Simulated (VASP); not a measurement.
Wanted: the native input for a VASP 6.6.1 run.

- Task: single point
- Functional: LDA
- Potentials or basis: VASP PAW LDA potentials, release 64 (Ge_d)
- Cutoff: 520 eV
- k mesh: 8 × 8 × 8
- Occupations: fermi-dirac, width 0.02 eV
- Spin: non-collinear spin, zero start, spin-orbit coupling
- Starting moments: [[0.0, 0.0, 0.0], [0.0, 0.0, 0.0]] μB
- Dipole correction: no
- Further INCAR settings: ALGO = Normal; EDIFF = 1e-06; NBANDS = 40

The structure of Ge lies in POSCAR:

```
Ge
1.0
   -2.5744897190      2.5744897190      1.3974126432
    2.5744897190     -2.5744897190      1.3974126432
    2.5744897190      2.5744897190     -1.3974126432
Ge
2
Direct
    0.5003809385      0.5027748222      0.0026585263
    0.2486510615      0.7504991778      0.5027404737
```

This cell differs from its parent crystal: atoms moved at random.

The input as run:

INCAR

```
PREC = Accurate ; ENCUT = 520
EDIFF = 1E-6 ; ISMEAR = -1
SIGMA = 0.02 ; LREAL = False
LASPH = True ; NELM = 150
ALGO = Normal ; ISIF = 2
LWAVE = False ; LCHARG = False
LNONCOLLINEAR = True ; MAGMOM = 0 0 0 0 0 0
LORBIT = 11 ; LSORBIT = True
GGA_COMPAT = False ; LORBMOM = True
NBANDS = 40 ; KPAR = 4
```

KPOINTS

```
regular mesh
0
Gamma
  8 8 8
```

Potentials or basis: VASP PAW LDA potentials, release 64 (Ge_d).

The run is started by

```console
$ cat potpaw_LDA.64/Ge_d/POTCAR > POTCAR
$ mpirun -np 4 vasp_ncl > vasp.out
```

It gave:

| Property | Result |
| --- | --- |
| Pressure | -2.6 GPa |
| Largest force | 0.009 eV/Å |
| Net moment | 0.00 μB per cell |
| Valence electrons inside the program's atomic spheres | Ge 12.29 |

Caveat: the cell differs from its parent crystal (atoms moved at random).

Wall time 4 min on 4 MPI ranks on Intel(R) Xeon(R) Platinum 8488C (Sapphire Rapids), with other jobs on the host, peak memory 0.59 GiB a rank.
